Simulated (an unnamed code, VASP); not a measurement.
NaBI4: VASP beside the unnamed code

INCAR

```
SYSTEM = NaBI4
ALGO = Normal ; EDIFF = 1E-7
EDIFFG = -0.01 ; ENCUT = 600
GGA = PE ; IBRION = 2
ISIF = 3 ; ISMEAR = 0
LASPH = .True. ; LCHARG = .False.
LREAL = .False. ; LWAVE = .False.
NELM = 60 ; NSW = 100
PREC = Accurate ; SIGMA = 0.02
```

KPOINTS

```
k-points
0
Gamma
  4 4 4
  0 0 0
```

The input POSCAR:

```
NaBI4
1.0
   -4.2161339682      4.2161339682      3.8575177764
    4.2161339682     -4.2161339682      3.8575177764
    4.2161339682      4.2161339682     -3.8575177764
Na B I
1 1 4
Direct
    0.0000000000      0.0000000000      0.0000000000
    0.5000000000      0.5000000000      0.0000000000
    0.1748076648      0.1748076648      0.6905273264
    0.4842803383      0.4842803383      0.3094726736
    0.8251923352      0.5157196617      0.0000000000
    0.5157196617      0.8251923352      0.0000000000
```

Input for the unnamed code:

```yaml
crystal:
  lattice:
    - [-4.2161339682, 4.2161339682, 3.8575177764]
    - [4.2161339682, -4.2161339682, 3.8575177764]
    - [4.2161339682, 4.2161339682, -3.8575177764]
  atoms:
    - { symbol: Na, position: [0.0, 0.0, 0.0] }
    - { symbol: B, position: [0.5, 0.5, 0.0] }
    - { symbol: I, position: [0.1748076648, 0.1748076648, 0.6905273264] }
    - { symbol: I, position: [0.4842803383, 0.4842803383, 0.3094726736] }
    - { symbol: I, position: [0.8251923352, 0.5157196617, 0.0] }
    - { symbol: I, position: [0.5157196617, 0.8251923352, 0.0] }
basis:
  ecutwfc: 420
kpoints:
  mp_grid: { grid: [4, 4, 4] }
hamiltonian:
  xc: pbe
scf:
  occupations: { method: gaussian, width: 0.02 }
output:
  forces: true
  stress: true
  eigenvalues: true
  write_density: true
  write_potential: true
  elf: true
  volumetric_format: npy
relax:
  adjacent_minimum: "off"
  f_tol: 0.01
  max_steps: 80
  cell: { stress_tol: 0.05 }
```

Alike in both runs: task relaxation of cell and atoms; functional PBE; k mesh 4 × 4 × 4; occupations gaussian, width 0.02 eV; no spin polarisation.

|  | VASP | unnamed code |
| --- | --- | --- |
| version | VASP 6.6.1 | unnamed code |
| potentials or method | VASP PAW PBE potentials, release 64 (Na_pv, B, I) | scalar-relativistic, plane waves, PAW |
| plane-wave cutoff (eV) | 600 | 420 |
| valence electrons in the cell | 38 | 80 |

```csv
,VASP,unnamed code,unnamed code less VASP
"gap on the k mesh at the Fermi level, each at its own relaxed structure (eV)",2.77,2.76,-0.005
relaxed volume (Å³/atom),45.76,45.75,-0.010
relaxed length of the cell vector where the two differ most in proportion (Å),7.102,7.102,+0.0005
```

VASP's potentials hold 38 valence electrons a cell and the unnamed code's 80, so a difference there can come from the potentials and not from the codes.

Spin-orbit coupling is off throughout.

Cost of the runs:

|  | VASP | unnamed code |
| --- | --- | --- |
| wall time | not given | 18 s |
| run on | 1 core | 1 thread |
| processor | virtual AMD Turin | AMD EPYC 9R45 (Zen 5) |
| launch command | `mpirun -np 1 vasp_std > vasp.out` | `dft run input.yaml --threads 1 --pin off --max-ram 2560MiB --backend cpu --events-out ev --progress --plain --runs-dir out` |

Each run was timed once on a shared host, so it is rough. The unnamed code's time covers its whole relaxation, of 4 steps. The unnamed code was a development build.
